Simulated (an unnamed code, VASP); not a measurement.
HgTe in VASP and in the unnamed code

INCAR

```
SYSTEM = HgTe
  PREC = Accurate
  ENCUT = 520
  EDIFF = 1E-7
  ISMEAR = 0
  SIGMA = 0.15
  LREAL = .False.
  LASPH = .True.
  NELM = 80
  ALGO = Normal
  ISIF = 2
  LWAVE = .False.
  LCHARG = .False.
  GGA = PS
  NBANDS = 16
```

KPOINTS

```
regular mesh
0
Gamma
  18 18 18
  0 0 0
```

Contents of POSCAR:

```
HgTe
1.0
    0.0000000000      3.0031502612      3.0031502612
    3.0031502612      0.0000000000      3.0031502612
    3.0031502612      3.0031502612      0.0000000000
Hg Te
1 1
Direct
    0.0000000000      0.0000000000      0.0000000000
    0.5216279239      0.5216279239      0.5216279239
```

Input for the unnamed code:

```yaml
crystal:
  lattice:
    - [0.0, 3.0031502612, 3.0031502612]
    - [3.0031502612, 0.0, 3.0031502612]
    - [3.0031502612, 3.0031502612, 0.0]
  atoms:
    - { symbol: Hg, position: [0.0, 0.0, 0.0] }
    - { symbol: Te, position: [0.5216279239, 0.5216279239, 0.5216279239] }
basis:
  ecutwfc: 420
kpoints:
  mp_grid: { grid: [18, 18, 18] }
hamiltonian:
  xc: pbesol
scf:
  occupations: { method: gaussian, width: 0.15 }
output:
  forces: true
  stress: true
  eigenvalues: true
```

Change from the starting cell: all Te atoms moved +0.225 Å, as atom 2 along Cartesian [1 1 1].

Alike in both runs: task single point; functional PBEsol; k mesh 18 × 18 × 18; occupations gaussian, width 0.15 eV; no spin polarisation.

|  | VASP | unnamed code |
| --- | --- | --- |
| version | VASP 6.6.1 | unnamed code |
| potentials or method | VASP PAW PBE potentials, release 64 (Hg, Te), cutoff 520 eV | scalar-relativistic, plane waves, PAW |
| valence electrons in the cell | 18 | 36 |

The unnamed code gave:

- gap on the k mesh at the Fermi level (eV): none
- pressure (GPa): 1.0
- traceless stress, the component that is largest in VASP (GPa): -0.23
- rms of the force components (eV/Å): 0.286

What did VASP give for the same quantities?

gap on the k mesh at the Fermi level (eV): none; pressure (GPa): 1.2; traceless stress, the component that is largest in VASP (GPa): -0.24; rms of the force components (eV/Å): 0.292.

VASP's potentials were made for PBE, not for PBEsol. Atom by atom the forces differ by 0.006 eV/Å (rms over components). A gap of «none» marks a metal or a gap that the smearing closes. The functional is the same, so the differences come from potentials, cutoffs and numerics. VASP's potentials hold 18 valence electrons a cell and the unnamed code's 36, so a difference there can come from the potentials and not from the codes.

Spin-orbit coupling is off throughout.

Run times:

|  | VASP | unnamed code |
| --- | --- | --- |
| wall time | not given | 33 s |
| run on | 1 core | 1 thread |
| processor | AMD EPYC 7R13 | Intel Xeon Platinum 8375C (Ice Lake) |
| launch command | `mpirun -np 1 vasp_std > vasp.out` | `dft run input.yaml --threads 1 --pin off --max-ram 2560MiB --backend cpu --events-out ev --progress --plain --runs-dir out` |

Each run was timed once on a shared host, so it is rough. A run may also have computed things that aren't shown. The unnamed code was a development build.
